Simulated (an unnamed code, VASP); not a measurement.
## WC in VASP and in the unnamed code

```xyz
2
Lattice="0.0000 2.1927 2.1927 2.1927 0.0000 2.1927 2.1927 2.1927 0.0000" Properties=species:S:1:pos:R:3 pbc="T T T"
W     0.0000    0.0000    0.0000
C     2.1927    2.1927    1.5927
```

Alike in both runs: task single point; functional r2SCAN; k mesh 18 × 18 × 18; occupations gaussian, width 0.15 eV; no spin polarisation.

```csv
,VASP,unnamed code
version,VASP 6.6.1,unnamed code
potentials or method,"VASP PAW PBE potentials, release 64 (W_sv, C)","scalar-relativistic, plane waves, PAW"
plane-wave cutoff (eV),520,500
valence electrons in the cell,18,18
```

```csv
,VASP,unnamed code,unnamed code less VASP
gap on the k mesh at the Fermi level (eV),none,none,-
rms of the force components (eV/Å),10.303,10.025,-0.2778
```

VASP's potentials were made for PBE, not for r2SCAN. Atom by atom the forces differ by 0.278 eV/Å (rms over components). A gap of «none» marks a metal or a gap that the smearing closes.

Neither program's run includes spin-orbit coupling.

Time and hardware:

|  | VASP | unnamed code |
| --- | --- | --- |
| wall time | not given | 16 s |
| run on | 1 core | 1 thread |
| processor | Intel Xeon 6975P-C (Granite Rapids) | AMD EPYC 7R43 (Zen 3) |
| launch command | `mpirun -np 1 vasp_std > vasp.out` | `dft run input.yaml --threads 1 --pin off --max-ram 2560MiB --backend cpu --events-out ev --progress --plain --runs-dir out` |

Each time is that of a single run on a host shared with other jobs, which can slow it. A time includes anything else that the run computed. The unnamed code was a development build.
